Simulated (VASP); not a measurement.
A run of VASP 6.6.1:

The input INCAR:

```
PREC = Accurate ; ENCUT = 600
EDIFF = 1E-7 ; ISMEAR = 0
SIGMA = 0.02 ; LREAL = False
LASPH = True ; NELM = 200
ALGO = Normal ; ISIF = 3
LWAVE = False ; LCHARG = False
GGA = PE ; IBRION = 2
NSW = 100 ; EDIFFG = -0.01
GGA_COMPAT = False ; NELMIN = 4
LMAXMIX = 6
```

The input KPOINTS:

```
Automatic mesh
0
Gamma
  6 6 4
```

POSCAR

```
CsSmF4
1.0
    3.9975334599      0.0000000000      0.0000000000
    0.0000000000      3.9975334599      0.0000000000
    0.0000000000      0.0000000000      7.0355351913
Cs Sm F
1 1 4
Direct
    0.5000000000      0.5000000000      0.5000000000
    0.0000000000      0.0000000000      0.0000000000
    0.5000000000      0.0000000000      0.8167484654
    0.0000000000      0.5000000000      0.1832515346
    0.5000000000      0.0000000000      0.1832515346
    0.0000000000      0.5000000000      0.8167484654
```

Potentials or basis: VASP PAW PBE potentials, release 64 (Cs_sv, Sm_3, F), 4f in core.

The run is started by

```bash
$ cat potpaw_PBE.64/Cs_sv/POTCAR potpaw_PBE.64/Sm_3/POTCAR potpaw_PBE.64/F/POTCAR > POTCAR
$ mpirun -np 1 vasp_std > vasp.out
```

Hardware: 1 thread of AMD EPYC 9R45 (Zen 5), with other jobs on the host.

Q: How long does it take, and how much memory?

A: Wall time 120 s on 1 thread of AMD EPYC 9R45 (Zen 5) (shared host), peak memory 0.26 GiB. Counts: scf iterations 32, k points 30, ion steps 3.
